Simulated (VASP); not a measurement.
Wanted: the native input for a VASP 6.6.1 run.

| Property | Result |
| --- | --- |
| Task | single point |
| Functional | PBE |
| Dispersion | D3(BJ) |
| Potentials or basis | VASP PAW PBE potentials, release 64 (Zn, O) |
| Cutoff | 520 eV |
| k mesh | 9 × 9 × 1 |
| Occupations | gaussian, width 0.02 eV |
| Spin | no spin polarisation |
| Dipole correction | yes |
| Further INCAR settings | ALGO = Normal; EDIFF = 1e-06; NBANDS = 16; NELMDL = -8 |

The structure of ZnO lies in POSCAR:

```
ZnO
1.0
    3.4030000000      0.0000000000      0.0000000000
   -1.7015000000      2.9470844491      0.0000000000
    0.0000000000      0.0000000000     28.0000000000
Zn O
1 1
Direct
    0.3333333333      0.6666666667      0.5076607143
    0.6666666667      0.3333333333      0.4923392857
```

These files were run (other wordings do the same):

INCAR

```
PREC = Accurate ; ENCUT = 520
EDIFF = 1E-6 ; ISMEAR = 0
SIGMA = 0.02 ; LREAL = False
LASPH = True ; NELM = 120
ALGO = Normal ; ISIF = 2
LWAVE = False ; LCHARG = False
LDIPOL = True ; IDIPOL = 3
DIPOL = 0.5 0.5 0.500 ; GGA = PE
IVDW = 12 ; NBANDS = 16
GGA_COMPAT = False ; NELMDL = -8
```

KPOINTS

```
regular mesh
0
Gamma
  9 9 1
```

Potentials or basis: VASP PAW PBE potentials, release 64 (Zn, O).

Run with:

```console
$ cat potpaw_PBE.64/Zn/POTCAR potpaw_PBE.64/O/POTCAR > POTCAR
$ mpirun -np 1 vasp_std > vasp.out
```

Results of the run:

```yaml
Largest_force: 1.602 eV/Å
Band_gap_on_the_k_mesh: 1.47 eV
Dispersion_energy_per_atom: -0.075 eV
```

It took 100 s on 1 thread of Intel Xeon 8481C (shared host), peak memory 0.4 GiB.
